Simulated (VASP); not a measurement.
# Ra2BrN (R-3m) in VASP: notebook, part 2 of 2

VASP 6.6.1. The steps go on from the part before.

### 3 Single point, PBE

This run uses another cell than the first one, of 32.71 Å³/atom.

The input, INCAR:

```
SYSTEM = Ra2BrN
  ALGO = Normal
  EDIFF = 1E-7
  ENCUT = 520
  GGA = PE
  ISIF = 2
  ISMEAR = 0
  LASPH = .TRUE.
  LCHARG = .TRUE.
  LELF = .TRUE.
  LREAL = .FALSE.
  LVHAR = .TRUE.
  LWAVE = .FALSE.
  NBANDS = 24
  NELM = 100
  PREC = Accurate
  SIGMA = 0.05
```

The input, KPOINTS:

```
k-points
0
G
  10 10 10
  0 0 0
```

The input, POSCAR:

```
Ra2BrN
1.0
    2.1408923254      1.2360447604      8.2406127128
   -2.1408923254      1.2360447604      8.2406127128
    0.0000000000     -2.4720895207      8.2406127128
Ra Br N
2 1 1
Direct
    0.2285039843      0.2285039843      0.2285039843
    0.7714960157      0.7714960157      0.7714960157
    0.0000000000      0.0000000000      0.0000000000
    0.5000000000      0.5000000000      0.5000000000
```

Potentials or basis: VASP PAW PBE potentials, release 64 (Ra_sv, Br, N).

Launch:

```sh
$ cat potpaw_PBE.64/Ra_sv/POTCAR potpaw_PBE.64/Br/POTCAR potpaw_PBE.64/N/POTCAR > POTCAR
$ mpirun -np 1 vasp_std > vasp.out
```

OUTCAR:

```text
SYSTEM = Ra2BrN
   EDIFF = 1E-7
   ENCUT = 520
   GGA = PE
   ISIF = 2
   ISMEAR = 0
   LASPH = .TRUE.
   LREAL = .FALSE.
   NELM = 100
   PREC = Accurate

 ion  position               nearest neighbor table
   1  0.229  0.229  0.229-
   2  0.771  0.771  0.771-
   3  0.000  0.000  0.000-
   4  0.500  0.500  0.500-

  LATTYP: Found a trigonal (rhomboedric) cell.
 ALAT       =     8.6034251598
 COS(alpha) =     0.8761554567

  Lattice vectors:

 A1 = (   2.1408923254,   1.2360447604,   8.2406127128)
 A2 = (  -2.1408923254,   1.2360447604,   8.2406127128)
 A3 = (   0.0000000000,  -2.4720895207,   8.2406127128)

Analysis of symmetry for initial positions (statically):
=====================================================================
 Subroutine PRICEL returns:
 Original cell was already a primitive cell.

 Routine SETGRP: Setting up the symmetry group for a
 trigonal (rhombohedral) supercell.

[... 159 lines left out ...]

 number of electron      32.0000001 magnetization

 Free energy of the ion-electron system (eV)
  ---------------------------------------------------
  ext. energy  EPLUGINS =         0.00000000
  ---------------------------------------------------
  free energy    TOTEN  =       -16.79086385 eV

  energy without entropy =      -16.79086385  energy(sigma->0) =      -16.79086385

 E-fermi :   3.8986     XC(G=0):  -8.7993

 val. band max:        3.6506816514   @ k =   0.5000   0.5000   0.0000
 cond. band min:       4.2924086226   @ k =   0.0000   0.0000   0.0000
 fundamental gap:      0.6417269712
 Fermi energy:         3.8985783373

 k-point     1 :       0.0000    0.0000    0.0000
  band No.  band energies     occupation
      1     -25.6601      2.00000
      2     -25.5621      2.00000
      3     -12.0860      2.00000
      4      -8.8445      2.00000
      5      -7.1565      2.00000
      6      -7.1308      2.00000
[... 637 lines left out ...]
     23       9.0394      0.00000
     24       9.3567      0.00000

 [... further k-points ...]
[... 5 lines left out ...]
  --------------------------------------------------------------------------------------
  -------------------------------------------------------------------------------------
  Total        0.0026023      0.0026023      0.0440671      0.0000000      0.0000000      0.0000000
  in kB        0.0318657      0.0318657      0.5396165      0.0000000      0.0000000      0.0000000
  external PRESSURE =       0.2011160 kB  Pullay stress =       0.0000000 kB

 VOLUME and BASIS-vectors are now :
 -----------------------------------------------------------------------------
  energy-cutoff  :      520.00
  volume of cell :      130.84
      direct lattice vectors                 reciprocal lattice vectors
     2.140892325  1.236044760  8.240612713     0.233547476  0.134838698  0.040450067
    -2.140892325  1.236044760  8.240612713    -0.233547476  0.134838698  0.040450067
     0.000000000 -2.472089521  8.240612713     0.000000000 -0.269677397  0.040450067

 POSITION                                       TOTAL-FORCE (eV/Angst)
 -----------------------------------------------------------------------------------
      0.00000      0.00000      5.64904         0.000000      0.000000      0.006780
      0.00000      0.00000     19.07280         0.000000     -0.000000     -0.006780
      0.00000      0.00000      0.00000         0.000000      0.000000      0.000000
      0.00000      0.00000     12.36092         0.000000      0.000000      0.000000
 -----------------------------------------------------------------------------------
    total drift:                                0.000000      0.000000      0.000000

  FREE ENERGIE OF THE ION-ELECTRON SYSTEM (eV)
  ---------------------------------------------------
  free  energy   TOTEN  =       -16.7908638546 eV

  energy  without entropy=      -16.7908638546  energy(sigma->0) =      -16.79086385
```

OSZICAR:

```text
N       E                     dE             d eps       ncg     rms          rms(c)
DAV:   1     0.278489339662E+03    0.27849E+03   -0.12503E+04  5568   0.114E+03
DAV:   2     0.101235553812E+02   -0.26837E+03   -0.25457E+03  8192   0.286E+02
DAV:   3    -0.209466380160E+02   -0.31070E+02   -0.30632E+02  7560   0.991E+01
[... 13 lines left out ...]
DAV:  17    -0.167908704300E+02   -0.24750E-05   -0.45349E-05  7488   0.410E-02    0.835E-02
DAV:  18    -0.167908644914E+02    0.59386E-05   -0.40431E-05  7984   0.240E-02    0.559E-02
DAV:  19    -0.167908642695E+02    0.22193E-06   -0.50779E-06  7208   0.123E-02    0.327E-02
DAV:  20    -0.167908638641E+02    0.40536E-06   -0.82914E-07  8416   0.508E-03    0.123E-02
DAV:  21    -0.167908638546E+02    0.95397E-08   -0.51913E-07  7320   0.318E-03
   1 F= -.16790864E+02 E0= -.16790864E+02  d E =-.199627E-14
```

stdout:

```text
POSCAR found type information on POSCAR RaBrN
 POSCAR found :  3 types and       4 ions
 scaLAPACK will be used
 LDA part: xc-table for (Slater+PW92), standard interpolation
 POSCAR, INCAR and KPOINTS ok, starting setup
 FFT: planning ... GRIDC
 FFT: planning ... GRID_SOFT
 FFT: planning ... GRID
 WAVECAR not read
 entering main loop
```

It took 22 min on 1 thread of AMD EPYC 7R13 (Zen 3), shared host; peak memory 0.84 GiB.

Results:

```
Free energy            : -16.7909 eV
Pressure               : 0.0 GPa
Largest force          : 0.007 eV/Å
Band gap on the k mesh : 0.64 eV (least direct gap 1.09 eV)
```

Forces in eV/Å, atoms in the order of the input:
```
Ra   0.000  0.000  0.007
Ra   0.000  0.000 -0.007
Br   0.000  0.000  0.000
N    0.000  0.000  0.000
```

Caveat: spin-orbit coupling is left out, which moves the levels of the heavy elements. A k mesh can miss the band edges.
